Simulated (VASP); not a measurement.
# Cr (P6/mmm) in VASP: single point with r2SCAN

Aim: the single point of Cr with r2SCAN.

Program: VASP 6.6.1. These are calculated values, not measurements. Logs are shortened: lines on timing, memory, paths and dates and some standing lists are left out, and cuts for length are marked.

## 1. The cell of the first run

It takes space group P6/mmm (No. 191, hexagonal). Conventional cell: a = 4.124 Å, b = 4.124 Å, c = 2.490 Å, α = 90.00°, β = 90.00°, γ = 120.00°. Cr (site symmetry 6/mmm) has 14 Cr at 2.49 to 2.69 Å within 3.3 Å. Cr (site symmetry -6m2) has 11 Cr at 2.38 to 2.69 Å within 3.1 Å.

This isn't the form of Cr at room conditions, which is bcc.

## 2. Single point, r2SCAN, collinear spin, ferromagnetic start

File POSCAR:

```
Cr
1.0
    4.1239190027      0.0000000000      0.0000000000
   -2.0619595013      3.5714186195      0.0000000000
    0.0000000000      0.0000000000      2.4903576370
Cr
3
Direct
    1.0000000000      1.0000000000      0.0000000000
    0.3333333333      0.6666666667      0.5000000000
    0.6666666667      0.3333333333      0.5000000000
```

File INCAR.step1:

```
SYSTEM = Cr
  PREC = Accurate
  ENCUT = 590
  ISMEAR = -1
  SIGMA = 0.05
  LREAL = .False.
  LASPH = .True.
  NELM = 300
  ISPIN = 2
  MAGMOM = 1.5 1.5 1.5
  LMAXMIX = 4
  NBANDS = 29
  GGA = PE
  ALGO = All
  EDIFF = 1E-5
  LWAVE = .True.
  LCHARG = .False.
  GGA_COMPAT = .False.
  ISEARCH = 1
  KPAR = 4
```

File INCAR.step2:

```
SYSTEM = Cr
  PREC = Accurate
  ENCUT = 590
  EDIFF = 1E-6
  ISMEAR = -1
  SIGMA = 0.05
  LREAL = .False.
  LASPH = .True.
  NELM = 300
  ALGO = All
  ISIF = 2
  LWAVE = .False.
  LCHARG = .False.
  ISPIN = 2
  MAGMOM = 1.5 1.5 1.5
  LORBIT = 11
  LMAXMIX = 4
  METAGGA = R2SCAN
  LMIXTAU = .True.
  NBANDS = 29
  ISTART = 1
  GGA_COMPAT = .False.
  ISEARCH = 1
  KPAR = 4
```

File KPOINTS:

```
regular mesh
0
Gamma
  9 9 13
  0 0 0
```

Potentials or basis: VASP PAW PBE potentials, release 64 (Cr_pv).

Started as:

```console
$ cat potpaw_PBE.64/Cr_pv/POTCAR > POTCAR
$ cp INCAR.step1 INCAR
$ mpirun -np 4 vasp_std > vasp.out
$ cp INCAR.step2 INCAR
$ mpirun -np 4 vasp_std > vasp.out
```

OUTCAR:

```text
SYSTEM = Cr
   PREC = Accurate
   ENCUT = 590
   EDIFF = 1E-6
   ISMEAR = -1
   LREAL = .False.
   LASPH = .True.
   NELM = 300
   ISIF = 2
   ISPIN = 2
   LORBIT = 11
   METAGGA = R2SCAN
   ISTART = 1

 ion  position               nearest neighbor table
   1  0.000  0.000  0.000-   2 2.69   3 2.69   2 2.69   3 2.69   2 2.69   2 2.69   3 2.69   3 2.69
                             3 2.69   3 2.69   2 2.69   2 2.69
   2  0.333  0.667  0.500-   3 2.38   3 2.38   3 2.38   1 2.69   1 2.69   1 2.69   1 2.69   1 2.69
                             1 2.69
   3  0.667  0.333  0.500-   2 2.38   2 2.38   2 2.38   1 2.69   1 2.69   1 2.69   1 2.69   1 2.69
                             1 2.69

  LATTYP: Found a hexagonal cell.
 ALAT       =     4.1239190027
 C/A-ratio  =     0.6038813166

  Lattice vectors:

 A1 = (   4.1239190027,   0.0000000000,   0.0000000000)
 A2 = (  -2.0619595013,   3.5714186195,   0.0000000000)
 A3 = (   0.0000000000,   0.0000000000,   2.4903576370)

Analysis of symmetry for initial positions (statically):
=====================================================================
 Subroutine PRICEL returns:
 Original cell was already a primitive cell.

 Routine SETGRP: Setting up the symmetry group for a
 hexagonal supercell.

 Subroutine GETGRP returns: Found 24 space group operations
 (whereof 24 operations were pure point group operations)
 out of a pool of 24 trial point group operations.

The static configuration has the point symmetry D_6h.

Analysis of symmetry for dynamics (positions and initial velocities):
=====================================================================
 Subroutine PRICEL returns:
 Original cell was already a primitive cell.

 Routine SETGRP: Setting up the symmetry group for a
 hexagonal supercell.

 Subroutine GETGRP returns: Found 24 space group operations
 (whereof 24 operations were pure point group operations)
 out of a pool of 24 trial point group operations.

The dynamic configuration has the point symmetry D_6h.

Analysis of structural, dynamic, and magnetic symmetry:
=====================================================================
 Subroutine PRICEL returns:
 Original cell was already a primitive cell.

 Routine SETGRP: Setting up the symmetry group for a
 hexagonal supercell.

 Subroutine GETGRP returns: Found 24 space group operations
 (whereof 24 operations were pure point group operations)
 out of a pool of 24 trial point group operations.

The overall configuration has the point symmetry D_6h.

 Subroutine INISYM returns: Found 24 space group operations
[... 124 lines left out ...]
   METAGGA = R2SCAN    functional components
   LHFCALC =     F    Hartree Fock is set to
   AEXX    =    0.0000 exact exchange contribution
   IVDW    =     0    specifies the selected vdW correction
   LEPSILON=     F    determine dielectric tensor
   LRPA    =     F    only Hartree local field effects (RPA)
 spin polarized calculation
  energy-cutoff  :      590.00
  volume of cell :       36.68
 maximum number of plane-waves:      1210
 NGX is ok and might be reduce to    36

 number of electron      36.0000018 magnetization       3.5924021

 Free energy of the ion-electron system (eV)
  ---------------------------------------------------
  ext. energy  EPLUGINS =         0.00000000
  ---------------------------------------------------
  free energy    TOTEN  =       -42.99269174 eV

  energy without entropy =      -42.96673174  energy(sigma->0) =      -42.97971174

 E-fermi :  10.2372     XC(G=0): -14.5262

 val. band max:       10.2334061299   @ k =   0.2222   0.2222   0.3077
 cond. band min:      10.2387381141   @ k =   0.2222   0.1111   0.1538
 fundamental gap:      0.0053319843
 Fermi energy:        10.2372151006

 spin component 1

 k-point     1 :       0.0000    0.0000    0.0000
  band No.  band energies     occupation
      1     -35.5992      1.00000
      2     -35.5992      1.00000
      3     -35.3797      1.00000
      4     -34.9887      1.00000
      5     -34.9887      1.00000
      6     -34.4097      1.00000
[... 757 lines left out ...]
     28      12.8540      0.00000
     29      13.1387      0.00000

 [... further k-points ...]

 spin component 2

 k-point     1 :       0.0000    0.0000    0.0000
  band No.  band energies     occupation
      1     -34.2627      1.00000
      2     -34.2627      1.00000
      3     -33.7726      1.00000
      4     -33.7130      1.00000
      5     -33.7130      1.00000
      6     -33.6427      1.00000
[... 757 lines left out ...]
     28      14.1903      0.00000
     29      15.4820      0.00000

 [... further k-points ...]

------------------------ aborting loop because EDIFF is reached ----------------------------------------

  FORCE on cell =-STRESS in cart. coord.  units (eV):
  Direction    XX          YY          ZZ          XY          YZ          ZX
  --------------------------------------------------------------------------------------
  -------------------------------------------------------------------------------------
  Total        0.1420156      0.1420156      0.0877905      0.0000000     -0.0000000     -0.0000000
  in kB        6.2034597      6.2034597      3.8348257      0.0000000     -0.0000000     -0.0000000
  external PRESSURE =       5.4139150 kB  Pullay stress =       0.0000000 kB

 VOLUME and BASIS-vectors are now :
 -----------------------------------------------------------------------------
  energy-cutoff  :      590.00
  volume of cell :       36.68
      direct lattice vectors                 reciprocal lattice vectors
     4.123919003  0.000000000  0.000000000     0.242487789  0.140000390  0.000000000
    -2.061959501  3.571418620  0.000000000     0.000000000  0.280000780  0.000000000
     0.000000000  0.000000000  2.490357637     0.000000000  0.000000000  0.401548752

 POSITION                                       TOTAL-FORCE (eV/Angst)
 -----------------------------------------------------------------------------------
      0.00000      0.00000      0.00000         0.000000     -0.000000     -0.000000
     -0.00000      2.38095      1.24518         0.000000      0.000000      0.000000
      2.06196      1.19047      1.24518        -0.000000      0.000000     -0.000000
 -----------------------------------------------------------------------------------
    total drift:                                0.000000      0.000000     -0.000000

  FREE ENERGIE OF THE ION-ELECTRON SYSTEM (eV)
  ---------------------------------------------------
  free  energy   TOTEN  =       -42.9926917352 eV

  energy  without entropy=      -42.9667248731  energy(sigma->0) =      -42.97970830

 total charge

# of ion       s       p       d       tot
------------------------------------------
    1        0.657   6.370   4.085  11.112
    2        0.687   6.367   4.200  11.254
    3        0.687   6.367   4.200  11.254
--------------------------------------------------
tot          2.031  19.104  12.485  33.620

 magnetization (x)

# of ion       s       p       d       tot
------------------------------------------
    1        0.050   0.043   2.352   2.445
    2       -0.009   0.016   0.513   0.520
    3       -0.009   0.016   0.513   0.520
--------------------------------------------------
tot          0.031   0.075   3.378   3.484
```

OUTCAR.step1:

```text
SYSTEM = Cr
   PREC = Accurate
   ENCUT = 590
   ISMEAR = -1
   LREAL = .False.
   LASPH = .True.
   NELM = 300
[... 1784 lines left out ...]
      0.00000      0.00000      0.00000         0.000000      0.000000     -0.000000
     -0.00000      2.38095      1.24518        -0.000000     -0.000000      0.000000
      2.06196      1.19047      1.24518         0.000000      0.000000     -0.000000
 -----------------------------------------------------------------------------------
    total drift:                                0.000000      0.000000     -0.000000

  FREE ENERGIE OF THE ION-ELECTRON SYSTEM (eV)
  ---------------------------------------------------
  free  energy   TOTEN  =       -27.2329750895 eV

  energy  without entropy=      -27.1822230129  energy(sigma->0) =      -27.20759905
```

It took 26 min on 4 MPI ranks of Intel Xeon Platinum 8259CL at 2.50GHz (Skylake/Cascade Lake), shared host; peak memory 0.47 GiB.

Results:

- Free energy: -42.9927 eV
- Pressure: 0.5 GPa
- Net moment: 3.59 μB per cell
- Site moments: Cr +2.44, +0.52 (each value once) μB
- Valence electrons inside the program's atomic spheres: Cr 11.11, 11.25 (each value once)

Stress tensor (GPa, compression positive):
```
0.62 0.00 0.00
0.00 0.62 0.00
0.00 0.00 0.38
```

Caveat: the PAW data sets were made with another functional, which shifts forces and pressure a little.
